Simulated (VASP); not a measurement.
Wanted: the native input for a VASP 6.6.1 run.

```
Task                   : single point
Functional             : PBE
Potentials or basis    : VASP PAW PBE potentials, release 64 (La, Si, S)
Cutoff                 : 500 eV
k mesh                 : 4 × 4 × 4
Occupations            : gaussian, width 0.2 eV
Spin                   : no spin polarisation
Dipole correction      : no
Further INCAR settings : ALGO = Normal; EDIFF = 1e-06; NBANDS = 30
```

The structure of LaSi3S3 lies in POSCAR:

```
LaSi3S3
1.0
    3.3242350236      1.9192479857      4.0053532142
   -3.3242350236      1.9192479857      4.0053532142
    0.0000000000     -3.8384959714      4.0053532142
La Si S
1 3 3
Direct
    0.0000000000      0.0000000000      0.0000000000
    0.0000000000      0.5000000000      0.5000000000
    0.5000000000      0.5000000000      0.0000000000
    0.5000000000      0.0000000000      0.5000000000
    0.5000000000      0.0000000000      0.0000000000
    0.0000000000      0.0000000000      0.5000000000
    0.0000000000      0.5000000000      0.0000000000
```

The cell was generated, and may not be a known phase.

The input as run:

INCAR

```
PREC = Accurate ; ENCUT = 500
EDIFF = 1E-6 ; ISMEAR = 0
SIGMA = 0.2 ; LREAL = False
LASPH = True ; NELM = 200
ALGO = Normal ; ISIF = 2
LWAVE = False ; LCHARG = True
GGA = PE ; LELF = True
LVHAR = True ; NBANDS = 30
GGA_COMPAT = False ; LMAXMIX = 6
```

KPOINTS

```
regular mesh
0
Gamma
  4 4 4
```

Potentials or basis: VASP PAW PBE potentials, release 64 (La, Si, S).

Run with:

```console
$ cat potpaw_PBE.64/La/POTCAR potpaw_PBE.64/Si/POTCAR potpaw_PBE.64/S/POTCAR > POTCAR
$ mpirun -np 1 vasp_std > vasp.out
```

Results of the run:

* Pressure: 0.3 GPa
* Band gap on the k mesh: zero (an odd number of electrons rules out a gap without spin polarisation)

Caveat: spin-orbit coupling is left out, which moves the levels of the heavy elements; an odd number of electrons without spin polarisation forces a metal; a magnetic or distorted state may lie lower.

Run time: 63 s on 1 thread of Intel Xeon 8481C (shared host), peak memory 0.28 GiB.
